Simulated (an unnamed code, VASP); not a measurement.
C in VASP and in the unnamed code

The input INCAR:

```
SYSTEM = C
ALGO = Normal ; EDIFF = 1E-6
ENCUT = 520 ; GGA = PS
ISIF = 2 ; ISMEAR = 0
IVDW = 12 ; LASPH = .True.
LCHARG = .False. ; LREAL = .False.
LWAVE = .False. ; NBANDS = 11
NELM = 80 ; PREC = Accurate
SIGMA = 0.05
```

KPOINTS

```
k-points
0
Gamma
  15 15 15
  0 0 0
```

Contents of POSCAR:

```
C
1.0
    1.1983199578      0.6918503502      3.2008942776
   -1.1983199578      0.6918503502      3.2008942776
    0.0000000000     -1.3837007004      3.2008942776
C
2
Direct
    0.1421744425      0.1909927899      0.1665836162
    0.8578255575      0.8090072101      0.8334163838
```

Input for the unnamed code:

```yaml
crystal:
  lattice:
    - [1.1983199578, 0.6918503502, 3.2008942776]
    - [-1.1983199578, 0.6918503502, 3.2008942776]
    - [0.0, -1.3837007004, 3.2008942776]
  atoms:
    - { symbol: C, position: [0.1421744425, 0.1909927899, 0.1665836162] }
    - { symbol: C, position: [0.8578255575, 0.8090072101, 0.8334163838] }
basis:
  ecutwfc: 520.0
kpoints:
  mp_grid: { grid: [15, 15, 15] }
hamiltonian:
  xc: pbesol
  pseudopotentials: { kind: paw, paw: { folder: soft_1 } }
  dispersion: d3bj
scf:
  occupations: { method: gaussian, width: 0.05 }
output:
  forces: true
  stress: true
  eigenvalues: true
```

Change from the starting cell: mode 5 frozen in at -0.060 Å, equal normal strain along x, y and z -0.0250.

Alike in both runs: task single point; functional PBEsol; dispersion D3(BJ); k mesh 15 × 15 × 15; occupations gaussian, width 0.05 eV; no spin polarisation.

|  | VASP | unnamed code |
| --- | --- | --- |
| version | VASP 6.6.1 | unnamed code |
| potentials or method | VASP PAW PBE potentials, release 64 (C) | scalar-relativistic, plane waves, PAW |
| plane-wave cutoff (eV) | 520 | 520 |
| valence electrons in the cell | 8 | 8 |

The unnamed code gave:

```
gap on the k mesh at the Fermi level (eV)                     : 0.10
least direct gap on the mesh (eV)                             : 0.24
pressure (GPa)                                                : 34.6
traceless stress, the component that is largest in VASP (GPa) : -33.49
rms of the force components (eV/Å)                            : 4.539
```

Which values does VASP return?

gap on the k mesh at the Fermi level (eV): 0.09; least direct gap on the mesh (eV): 0.24; pressure (GPa): 35.3; traceless stress, the component that is largest in VASP (GPa): -34.37; rms of the force components (eV/Å): 4.549.

VASP's potentials were made for PBE, not for PBEsol, and the unnamed code warns of the same on its side. Atom by atom the forces differ by 0.011 eV/Å (rms over components). Both programs put the cell under a high pressure, so it lies far from rest at this level.

Time and hardware:

|  | VASP | unnamed code |
| --- | --- | --- |
| wall time | not given | 17 s |
| run on | 1 core | 1 thread |
| processor | Intel Xeon 6975P-C (Granite Rapids) | AMD EPYC 7R43 (Zen 3) |
| launch command | `mpirun -np 1 vasp_std > vasp.out` | `dft run input.yaml --threads 1 --pin off --max-ram 2048MiB --backend cpu --events-out ev --progress --plain --runs-dir out` |

Each run was timed once on a shared host, so it is rough. A run may also have computed things that aren't shown. The unnamed code was a development build. These times show the scale of the cost.
